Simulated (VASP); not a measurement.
Runs of VASP 6.6.1 on Ca3Sn3N2. The structure is that of space group P-3m1 (No. 164), or close to it. The cells are those of the table. 

| task | cell | k mesh | cutoff (eV) | gap on the mesh (eV) | pressure (GPa) | largest force (eV/Å) |
| --- | --- | --- | --- | --- | --- | --- |
| single point | a = 3.606, b = 3.611, c = 16.039 Å, angles 89.9, 89.9, 120.1°, 8 atoms | 6 × 6 × 2 | 520 | none | 0.2 | 0.05 |
| single point | a = 3.623, b = 3.623, c = 15.894 Å, angles 90.0, 90.0, 120.0°, 8 atoms | 5 × 5 × 1 | 520 | none | 0.2 | 0.08 |
| relaxation of cell and atoms | relaxed from a = 3.570, b = 3.570, c = 15.300 Å, angles 90.0, 90.0, 120.0°, 8 atoms | 5 × 5 × 1 | 600 | none | 0.1 | 0.05 |
| single point | a = 3.610, b = 3.610, c = 16.019 Å, angles 90.0, 90.0, 120.0°, 8 atoms | 6 × 6 × 2 | 520 | none | 0.0 | (a) |

Alike in all rows: level PBE; potentials or basis VASP PAW PBE potentials, release 64 (Ca_sv, Sn_d, N); no spin polarisation; smearing gaussian 0.2 eV.

Fill in the values left out.

(a) 0.02.

Caveats: some runs use coarse meshes; spin-orbit coupling is left out, which moves the levels of the heavy elements; the relaxation stopped at a loose force limit of 0.08 eV/Å, so its end isn't a converged minimum (some runs).

A k mesh can miss the band edges, and the runs leave out spin-orbit coupling on Sn.

A gap of «none» marks levels without a gap at the run's occupations.

Wall time of the runs with 8 atoms in the input: PBE single point (3 runs), 69 s to 8.2 min each; PBE cell relaxation, 6.7 min. They ran on one MPI rank of Intel Xeon 6975P-C (Granite Rapids) or virtual AMD Turin. Launch command: `mpirun -np 1 vasp_std > vasp.out`. The times give a sense of scale, and aren't a controlled comparison. The hosts were shared with other jobs.
